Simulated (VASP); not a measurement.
A run of VASP 6.6.1 is set up as follows.

File INCAR:

```
  PREC = Accurate
  ENCUT = 500
  EDIFF = 1E-6
  ISMEAR = -1
  SIGMA = 0.1
  LREAL = F
  LASPH = T
  NELM = 120
  ALGO = Normal
  ISIF = 2
  LWAVE = F
  LCHARG = F
  GGA = PE
  NBANDS = 9
  GGA_COMPAT = F
```

File KPOINTS:

```
Automatic mesh
0
Gamma
  16 16 15
```

The input POSCAR:

```
Se
1.0
    3.0537088355      0.0000000000      0.0000000000
   -1.5268544178      2.6445894273      0.0000000000
    0.0000000000      0.0000000000      2.6177749014
Se
1
Direct
    0.0000000000      0.0000000000      0.0000000000
```

Potentials or basis: VASP PAW PBE potentials, release 64 (Se).

Launch:

```sh
$ cat potpaw_PBE.64/Se/POTCAR > POTCAR
$ mpirun -np 1 vasp_std > vasp.out
```

Problem. What does it give for the pressure?

Solution. 3.2 GPa.

Problem. What does it give for the band gap on the k mesh?

Solution. Zero (bands 3 and 4 overlap by 6.17 eV).

Caveat: the cell stands under pressure.

Cost: the PBE single point behind this needed 17 s on one MPI rank of Intel Xeon (Emerald Rapids). The host was shared, so the time is rough.
